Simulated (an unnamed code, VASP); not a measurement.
**One calculation of GaH5N, two programs**

```
CELL_PARAMETERS angstrom
12.90000 0.00000 0.00000
0.00000 11.80000 0.00000
0.00000 0.00000 12.70000
ATOMIC_POSITIONS crystal
Ga 0.42718 0.52834 0.39862
Ga 0.60114 0.49212 0.60858
N 0.54683 0.58653 0.48027
N 0.38564 0.39281 0.49729
H 0.46460 0.46887 0.29570
H 0.33201 0.60939 0.40996
H 0.53106 0.66628 0.50734
H 0.60901 0.59565 0.43106
H 0.49398 0.46572 0.66849
H 0.67513 0.57628 0.66761
H 0.64617 0.38409 0.55115
H 0.41866 0.40846 0.57080
H 0.30722 0.38542 0.50630
H 0.41366 0.31676 0.47136
```

Alike in both runs: functional PBE; k mesh 1 × 1 × 1; occupations gaussian, width 0.05 eV; no spin polarisation.

The unnamed code relaxed the structure, and its values are those at the end. VASP's run is a single point on that final structure, the one shown.

|  | VASP | unnamed code |
| --- | --- | --- |
| version | VASP 6.6.1 | unnamed code |
| potentials or method | VASP PAW PBE potentials, release 64 (Ga_d, N, H) | scalar-relativistic, plane waves, PAW |
| plane-wave cutoff (eV) | 520 | 420 |
| valence electrons in the cell | 46 | 46 |

|  | VASP | unnamed code | unnamed code less VASP |
| --- | --- | --- | --- |
| gap on the k mesh at the Fermi level (eV) | 4.98 | 4.98 | -0.002 |
| rms of the force components (eV/Å) | 0.016 | 0.008 | -0.0089 |

The unnamed code's warnings: xc potential rough in thin density.

Time and hardware:

|  | unnamed code | VASP |
| --- | --- | --- |
| wall time | 42 s | not given |
| run on | 4 threads | 1 core |
| processor | Intel Xeon 6975P-C (Granite Rapids) | Intel Xeon 8259CL |
| launch command | `dft run input.yaml --threads 4 --pin off --max-ram 11264MiB --backend cpu --events-out ev --progress --plain --runs-dir out` | `mpirun -np 1 vasp_gam > vasp.out` |

Each run was timed once on a host shared with other jobs, which can slow it. The unnamed code's time covers its whole relaxation, of 29 steps. The unnamed code was a development build.
